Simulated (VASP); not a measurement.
Wanted: the native input for a VASP 6.6.1 run.

| Quantity | Value |
| --- | --- |
| Task | single point |
| Functional | PBE |
| Dispersion | D3(BJ) |
| Potentials or basis | VASP PAW PBE potentials, release 64 (W_sv, Se) |
| Cutoff | 400 eV |
| k mesh | 12 × 12 × 1 |
| Occupations | gaussian, width 0.1 eV |
| Spin | no spin polarisation |
| Dipole correction | yes |
| Further INCAR settings | ALGO = Normal; EDIFF = 1e-06; NBANDS = 20; NELMDL = -8 |

The structure of WSe2 lies in POSCAR:

```
WSe2
1.0
    3.3077971631      0.0000000000      0.0000000000
   -1.6538985815      2.8646363738      0.0000000000
    0.0000000000      0.0000000000     32.0000000000
W Se
1 2
Direct
    0.0000000000      0.0000000000      0.5000000000
    0.3333333333      0.6666666667      0.5533393112
    0.6666666667      0.3333333333      0.4466606888
```

This cell differs from its parent crystal: biaxial strain +0.020, then relaxed in part.

One way to write it, as run:

INCAR

```
PREC     = Accurate       # precision mode
ENCUT    = 400            # plane-wave cutoff, eV
EDIFF    = 1E-6           # SCF threshold, eV
ISMEAR   = 0              # smearing method
SIGMA    = 0.1            # smearing width, eV
LREAL    = False          # projectors in reciprocal space
LASPH    = True           # aspherical terms in the spheres
NELM     = 120            # most SCF steps
ALGO     = Normal         # electronic algorithm
ISIF     = 2              # what is computed and relaxed
LWAVE    = False          # write WAVECAR
LCHARG   = False          # write CHGCAR
LDIPOL   = True         
IDIPOL   = 3            
DIPOL    = 0.5 0.5 0.500
GGA      = PE             # functional
IVDW     = 12             # dispersion correction
NBANDS   = 20             # bands
GGA_COMPAT= False        
NELMDL   = -8
```

KPOINTS

```
Automatic mesh
0
Gamma
  12 12 1
```

Potentials or basis: VASP PAW PBE potentials, release 64 (W_sv, Se).

The run is started by

```console
$ cat potpaw_PBE.64/W_sv/POTCAR potpaw_PBE.64/Se/POTCAR > POTCAR
$ mpirun -np 1 vasp_std > vasp.out
```

It gave:

| Item | Value |
| --- | --- |
| Largest force | 0.039 eV/Å |
| Band gap on the k mesh | zero (bands 13 and 14 overlap by 0.42 eV) |
| Dispersion energy per atom | -0.332 eV |

Caveat: the cell differs from its parent crystal (biaxial strain +0.020, then relaxed in part); spin-orbit coupling is left out, which moves the levels of the heavy elements.

It took 92 s on 1 thread of Intel(R) Xeon(R) Processor (Emerald Rapids) (shared host), peak memory 0.37 GiB.
